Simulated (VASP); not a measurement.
# NaB3 (Pm-3m) in VASP: a series of runs

NaB3 is run at these levels: PBE; tasks: single point, relaxation of cell and atoms.

All numbers are computed with VASP 6.6.1; they aren't measurements. Logs are shortened: lines on timing, memory, paths and dates and some standing lists are left out, and cuts for length are marked.

## 1. The cell of the first run

The structure is cubic, space group Pm-3m (No. 221). The conventional cell has a = 3.297 Å, b = 3.297 Å, c = 3.297 Å, α = 90.00°, β = 90.00°, γ = 90.00°. Within 3.1 Å of Na (site symmetry m-3m) lie 12 B at 2.33 Å. B (site symmetry 4/mmm) has 4 Na at 2.33 Å and 8 B at 2.33 Å within 3.1 Å.

The cell was built from a structure type or drawn by symmetry, and may not be a known phase.

## 2. Single point, PBE

Contents of INCAR:

```
SYSTEM = NaB3
ALGO = Normal ; EDIFF = 1E-7
ENCUT = 520 ; GGA = PE
ISIF = 2 ; ISMEAR = 0
LASPH = .True. ; LCHARG = .False.
LREAL = .False. ; LWAVE = .False.
NBANDS = 16 ; NELM = 100
PREC = Accurate ; SIGMA = 0.1
```

Contents of KPOINTS:

```
k-points
0
Gamma
  6 6 6
  0 0 0
```

Contents of POSCAR:

```
NaB3
1.0
    3.2970012966      0.0000000000      0.0000000000
    0.0000000000      3.2970012966      0.0000000000
    0.0000000000      0.0000000000      3.2970012966
Na B
1 3
Direct
    0.0000000000      0.0000000000      0.0000000000
    0.0000000000      0.5000000000      0.5000000000
    0.5000000000      0.0000000000      0.5000000000
    0.5000000000      0.5000000000      0.0000000000
```

Potentials or basis: VASP PAW PBE potentials, release 64 (Na_pv, B).

Launch:

```sh
$ cat potpaw_PBE.64/Na_pv/POTCAR potpaw_PBE.64/B/POTCAR > POTCAR
$ mpirun -np 1 vasp_std > vasp.out
```

OUTCAR:

```text
SYSTEM = NaB3
   EDIFF = 1E-7
   ENCUT = 520
   GGA = PE
   ISIF = 2
   ISMEAR = 0
   LASPH = .True.
   LREAL = .False.
   NELM = 100
   PREC = Accurate

 ion  position               nearest neighbor table
   1  0.000  0.000  0.000-   2 2.33   3 2.33   4 2.33   2 2.33   3 2.33   2 2.33   4 2.33   2 2.33
                             3 2.33   4 2.33   3 2.33   4 2.33
   2  0.000  0.500  0.500-   1 2.33   1 2.33   1 2.33   1 2.33
   3  0.500  0.000  0.500-   1 2.33   1 2.33   1 2.33   1 2.33
   4  0.500  0.500  0.000-   1 2.33   1 2.33   1 2.33   1 2.33

  LATTYP: Found a simple cubic cell.
 ALAT       =     3.2970012966

  Lattice vectors:

 A1 = (   3.2970012966,   0.0000000000,   0.0000000000)
 A2 = (   0.0000000000,   3.2970012966,   0.0000000000)
 A3 = (   0.0000000000,   0.0000000000,   3.2970012966)

Analysis of symmetry for initial positions (statically):
=====================================================================
 Subroutine PRICEL returns:
 Original cell was already a primitive cell.

 Routine SETGRP: Setting up the symmetry group for a
 simple cubic supercell.

 Subroutine GETGRP returns: Found 48 space group operations
 (whereof 48 operations were pure point group operations)
 out of a pool of 48 trial point group operations.

The static configuration has the point symmetry O_h .

Analysis of symmetry for dynamics (positions and initial velocities):
=====================================================================
 Subroutine PRICEL returns:
 Original cell was already a primitive cell.

 Routine SETGRP: Setting up the symmetry group for a
 simple cubic supercell.

 Subroutine GETGRP returns: Found 48 space group operations
 (whereof 48 operations were pure point group operations)
 out of a pool of 48 trial point group operations.

The dynamic configuration has the point symmetry O_h .

 Subroutine INISYM returns: Found 48 space group operations
 (whereof 48 operations are pure point group operations),
 and found     1 'primitive' translations

----------------------------------------------------------------------------------------

                                     Primitive cell

  volume of cell :      35.8391

  direct lattice vectors                    reciprocal lattice vectors
     3.297001297  0.000000000  0.000000000     0.303305917  0.000000000  0.000000000
     0.000000000  3.297001297  0.000000000     0.000000000  0.303305917  0.000000000
[... 86 lines left out ...]
   EDIFFG = 0.1E-05   stopping-criterion for IOM
   NSW    =      0    number of steps for IOM
   IBRION =     -1    ionic relax: 0-MD 1-quasi-New 2-CG
   NFREE  =      0    steps in history (QN), initial steepest desc. (CG)
   ISIF   =      2    stress and relaxation
   ISYM   =      2    0-nonsym 1-usesym 2-fastsym
   POTIM  = 0.5000    time-step for ionic-motion
   TEBEG  =    0.0;   TEEND  =   0.0 temperature during run
   PSTRESS=    0.0 pullay stress
   NELECT =      16.0000    total number of electrons
   NUPDOWN=      -1.0000    fix difference up-down
   EMIN   =  10.00;   EMAX   =-10.00  energy-range for DOS
   EFERMI =   0.00;   METHOD = LEGACY
   ISMEAR =     0;   SIGMA  =   0.10  broadening in eV -4-tet -1-fermi 0-gaus
   EFERMI_NEDOS =   21; number of points for ismear=-14 and -15
   IALGO  =     38    algorithm
   IMIX   =      4    mixing-type and parameters
     AMIX     =   0.40;   BMIX     =  1.00
     AMIX_MAG =   1.60;   BMIX_MAG =  1.00
  volume/ion in A,a.u.               =       8.96        60.46
  Fermi-wavevector in a.u.,A,eV,Ry     =   1.251207  2.364438 21.300166  1.565518
  Thomas-Fermi vector in A             =   2.385165
   LORBIT       =      0    0 simple, 1 ext, 2 COOP (PROOUT), +10 PAW based schemes
   GGA     = PE    functional components
   LHFCALC =     F    Hartree Fock is set to
   AEXX    =    0.0000 exact exchange contribution
   IVDW    =     0    specifies the selected vdW correction
   LEPSILON=     F    determine dielectric tensor
   LRPA    =     F    only Hartree local field effects (RPA)
 non-spin polarized calculation
 Gauss-broadening in eV      SIGMA  =   0.10
  energy-cutoff  :      520.00
  volume of cell :       35.84
 maximum number of plane-waves:       992
 NGX is ok and might be reduce to    28
   NGX = 13   NGY = 13   NGZ = 13

 number of electron      15.9999994 magnetization

 Free energy of the ion-electron system (eV)
  ---------------------------------------------------
  ext. energy  EPLUGINS =         0.00000000
  ---------------------------------------------------
  free energy    TOTEN  =       -13.99729081 eV

  energy without entropy =      -13.98070518  energy(sigma->0) =      -13.98899799

 E-fermi :   5.4721     XC(G=0): -11.4089

 val. band max:        5.4453780893   @ k =   0.5000   0.3333   0.1667
 cond. band min:       5.5238573324   @ k =   0.5000   0.5000   0.1667
 fundamental gap:      0.0784792431
 Fermi energy:         5.4720654473

 k-point     1 :       0.0000    0.0000    0.0000
  band No.  band energies     occupation
      1     -17.2831      2.00000
      2     -17.2831      2.00000
      3     -17.2831      2.00000
      4      -7.0869      2.00000
      5       2.8334      2.00000
      6       2.8334      2.00000
[... 357 lines left out ...]
      3     -17.3828      2.00000
      4      -0.5952      2.00000
      5       0.7469      2.00000
      6       0.7469      2.00000
[... 8 lines left out ...]
     15      15.1253      0.00000
     16      15.1253      0.00000

------------------------ aborting loop because EDIFF is reached ----------------------------------------

  FORCE on cell =-STRESS in cart. coord.  units (eV):
  Direction    XX          YY          ZZ          XY          YZ          ZX
  --------------------------------------------------------------------------------------
  -------------------------------------------------------------------------------------
  Total        0.0639721      0.0639721      0.0639721      0.0000000      0.0000000      0.0000000
  in kB        2.8598542      2.8598542      2.8598542      0.0000000      0.0000000      0.0000000
  external PRESSURE =       2.8598542 kB  Pullay stress =       0.0000000 kB

 VOLUME and BASIS-vectors are now :
 -----------------------------------------------------------------------------
  energy-cutoff  :      520.00
  volume of cell :       35.84
      direct lattice vectors                 reciprocal lattice vectors
     3.297001297  0.000000000  0.000000000     0.303305917  0.000000000  0.000000000
     0.000000000  3.297001297  0.000000000     0.000000000  0.303305917  0.000000000
     0.000000000  0.000000000  3.297001297     0.000000000  0.000000000  0.303305917

 POSITION                                       TOTAL-FORCE (eV/Angst)
 -----------------------------------------------------------------------------------
      0.00000      0.00000      0.00000         0.000000      0.000000      0.000000
      0.00000      1.64850      1.64850         0.000000      0.000000      0.000000
      1.64850      0.00000      1.64850         0.000000      0.000000      0.000000
      1.64850      1.64850      0.00000         0.000000      0.000000      0.000000
 -----------------------------------------------------------------------------------
    total drift:                               -0.000000     -0.000000     -0.000000

  FREE ENERGIE OF THE ION-ELECTRON SYSTEM (eV)
  ---------------------------------------------------
  free  energy   TOTEN  =       -13.9972908096 eV

  energy  without entropy=      -13.9807051750  energy(sigma->0) =      -13.98899799
```

OSZICAR:

```text
N       E                     dE             d eps       ncg     rms          rms(c)
DAV:   1     0.754838913135E+02    0.75484E+02   -0.77302E+03   640   0.109E+03
DAV:   2    -0.108380623354E+02   -0.86322E+02   -0.80587E+02   792   0.283E+02
DAV:   3    -0.140373355196E+02   -0.31993E+01   -0.31653E+01   768   0.459E+01
DAV:   4    -0.140614215355E+02   -0.24086E-01   -0.24068E-01   704   0.405E+00
DAV:   5    -0.140615984615E+02   -0.17693E-03   -0.17692E-03   744   0.360E-01    0.193E+00
DAV:   6    -0.140196359630E+02    0.41962E-01   -0.16840E-02   752   0.155E+00    0.119E+00
DAV:   7    -0.139974608041E+02    0.22175E-01   -0.35430E-02   752   0.242E+00    0.114E-01
DAV:   8    -0.139972884754E+02    0.17233E-03   -0.23472E-03   712   0.372E-01    0.198E-02
DAV:   9    -0.139972903312E+02   -0.18558E-05   -0.24215E-05   760   0.424E-02    0.124E-02
DAV:  10    -0.139972908713E+02   -0.54010E-06   -0.21510E-06   776   0.206E-02    0.101E-03
DAV:  11    -0.139972908096E+02    0.61761E-07   -0.11947E-07   408   0.586E-03
   1 F= -.13997291E+02 E0= -.13988998E+02  d E =-.165856E-01
```

Wall time 5.6 s (1 thread of AMD EPYC 9R45 (Zen 5), shared host); peak memory 0.12 GiB.

Results:

| Quantity | Value |
| --- | --- |
| Free energy | -13.9973 eV |
| Pressure | 0.3 GPa |
| Band gap on the k mesh | zero (bands 8 and 9 overlap by 5.61 eV) |

## 3. Relaxation of cell and atoms, PBE

This run uses another cell than the first one, of 10.80 Å³/atom.

Contents of INCAR:

```
SYSTEM = NaB3
  PREC = Accurate
  ENCUT = 600
  EDIFF = 1E-6
  ISMEAR = 0
  SIGMA = 0.1
  LREAL = .FALSE.
  LASPH = .TRUE.
  NELM = 100
  ALGO = Fast
  ISIF = 3
  LWAVE = .FALSE.
  LCHARG = .FALSE.
  GGA = PE
  IBRION = 2
  NSW = 90
  EDIFFG = -0.04
```

Contents of KPOINTS:

```
Automatic mesh
0
G
  6 6 6
  0 0 0
```

Contents of POSCAR:

```
NaB3
1.0
    3.5087870300      0.0000000000      0.0000000000
    0.0000000000      3.5087870300      0.0000000000
    0.0000000000      0.0000000000      3.5087870300
Na B
1 3
Direct
    0.0000000000      0.0000000000      0.0000000000
    0.0000000000      0.5000000000      0.5000000000
    0.5000000000      0.0000000000      0.5000000000
    0.5000000000      0.5000000000      0.0000000000
```

Potentials or basis: VASP PAW PBE potentials, release 64 (Na_pv, B).

Launch:

```sh
$ cat potpaw_PBE.64/Na_pv/POTCAR potpaw_PBE.64/B/POTCAR > POTCAR
$ mpirun -np 1 vasp_std > vasp.out
```

OUTCAR:

```text
SYSTEM = NaB3
   PREC = Accurate
   ENCUT = 600
   EDIFF = 1E-6
   ISMEAR = 0
   LREAL = .FALSE.
   LASPH = .TRUE.
   NELM = 100
   ISIF = 3
   GGA = PE
   IBRION = 2
   NSW = 90
   EDIFFG = -0.04

 ion  position               nearest neighbor table
   1  0.000  0.000  0.000-   2 2.48   3 2.48   4 2.48   2 2.48   3 2.48   2 2.48   4 2.48   2 2.48
                             3 2.48   4 2.48   3 2.48   4 2.48
   2  0.000  0.500  0.500-   1 2.48   1 2.48   1 2.48   1 2.48
   3  0.500  0.000  0.500-   1 2.48   1 2.48   1 2.48   1 2.48
   4  0.500  0.500  0.000-   1 2.48   1 2.48   1 2.48   1 2.48

  LATTYP: Found a simple cubic cell.
 ALAT       =     3.5087870300

  Lattice vectors:

 A1 = (   3.5087870300,   0.0000000000,   0.0000000000)
[... 186 lines left out ...]
  Total       -3.5617867     -3.5617867     -3.5617867     -0.0000000     -0.0000000      0.0000000
  in kB     -132.1014149   -132.1014149   -132.1014149     -0.0000000     -0.0000000      0.0000000
  external PRESSURE =    -132.1014149 kB  Pullay stress =       0.0000000 kB
[... 63 lines left out ...]
--------------------------------------- Ionic step        3  -------------------------------------------

 number of electron      15.9999995 magnetization

 Free energy of the ion-electron system (eV)
  ---------------------------------------------------
  ext. energy  EPLUGINS =         0.00000000
  ---------------------------------------------------
  free energy    TOTEN  =       -14.00099784 eV

  energy without entropy =      -13.98447806  energy(sigma->0) =      -13.99273795

 E-fermi :   5.3959     XC(G=0): -11.3720

 val. band max:        5.3655070731   @ k =   0.5000   0.3333   0.1667
 cond. band min:       5.4447858131   @ k =   0.5000   0.5000   0.1667
 fundamental gap:      0.0792787401
 Fermi energy:         5.3958650688

 k-point     1 :       0.0000    0.0000    0.0000
  band No.  band energies     occupation
      1     -17.3530      2.00000
      2     -17.3530      2.00000
      3     -17.3530      2.00000
      4      -7.1015      2.00000
      5       2.7763      2.00000
      6       2.7763      2.00000
      7       2.7763      2.00000
      8       4.6169      2.00000
      9       4.6169      2.00000
     10      10.2420      0.00000
     11      10.2420      0.00000
     12      10.2427      0.00000
[... 314 lines left out ...]
  FREE ENERGIE OF THE ION-ELECTRON SYSTEM (eV)
  ---------------------------------------------------
  free  energy   TOTEN  =       -14.0009978434 eV

  energy  without entropy=      -13.9844780594  energy(sigma->0) =      -13.99273795

 reached required accuracy - stopping structural energy minimisation
```

OSZICAR:

```text
N       E                     dE             d eps       ncg     rms          rms(c)
DAV:   1     0.745500310665E+02    0.74550E+02   -0.85976E+03   480   0.150E+03
DAV:   2    -0.886990978670E+01   -0.83420E+02   -0.78877E+02   500   0.315E+02
DAV:   3    -0.135055324540E+02   -0.46356E+01   -0.43600E+01   592   0.638E+01
[... 25 lines left out ...]
RMM:   4    -0.140010426722E+02    0.80361E-03   -0.18479E-03   523   0.621E-01    0.255E-02
RMM:   5    -0.140009960029E+02    0.46669E-04   -0.40904E-04   492   0.229E-01    0.106E-02
RMM:   6    -0.140009978850E+02   -0.18821E-05   -0.40648E-05   542   0.720E-02    0.542E-03
RMM:   7    -0.140009981438E+02   -0.25878E-06   -0.12549E-05   468   0.525E-02    0.217E-03
RMM:   8    -0.140009978434E+02    0.30038E-06   -0.40054E-06   377   0.290E-02
   3 F= -.14000998E+02 E0= -.13992738E+02  d E =-.360007E+00
```

Run time: 13 s. Hardware: 1 thread of AMD EPYC 9R45 (Zen 5), shared host; peak memory 0.13 GiB.

Results:

```
Free energy                           : -14.0010 eV
Relaxed volume                        : 9.04 Å³/atom
Relaxed cell                          : a = 3.307 Å, b = 3.307 Å, c = 3.307 Å, α = 90.00°, β = 90.00°, γ = 90.00°
Space group after relaxing (to 0.1 Å) : Pm-3m (No. 221)
Energy gained by relaxing             : 90.0 meV/atom
Ionic steps                           : 3
Pressure after relaxing               : -0.7 GPa
Band gap on the k mesh                : zero (bands 8 and 9 overlap by 5.58 eV)
```

The path:
```
step  energy change (eV)  largest force (eV/Å)  pressure (GPa)  volume (Å³)
   1              0.0000                0.0000          -13.21        43.20
   2             -0.3268                0.0000           -5.13        37.87
   3             -0.3600                0.0000           -0.69        36.15
```

Final structure:
```yaml
crystal:
  lattice:
    - [3.30662, 0.00000, 0.00000]
    - [0.00000, 3.30662, 0.00000]
    - [0.00000, 0.00000, 3.30662]
  atoms:
    - { symbol: Na, position: [0.00000, 0.00000, 0.00000] }
    - { symbol: B, position: [0.00000, 0.50000, 0.50000] }
    - { symbol: B, position: [0.50000, 0.00000, 0.50000] }
    - { symbol: B, position: [0.50000, 0.50000, 0.00000] }
```

Caveat: the volume moved by over 15 % at a fixed basis, so the end points are rough.
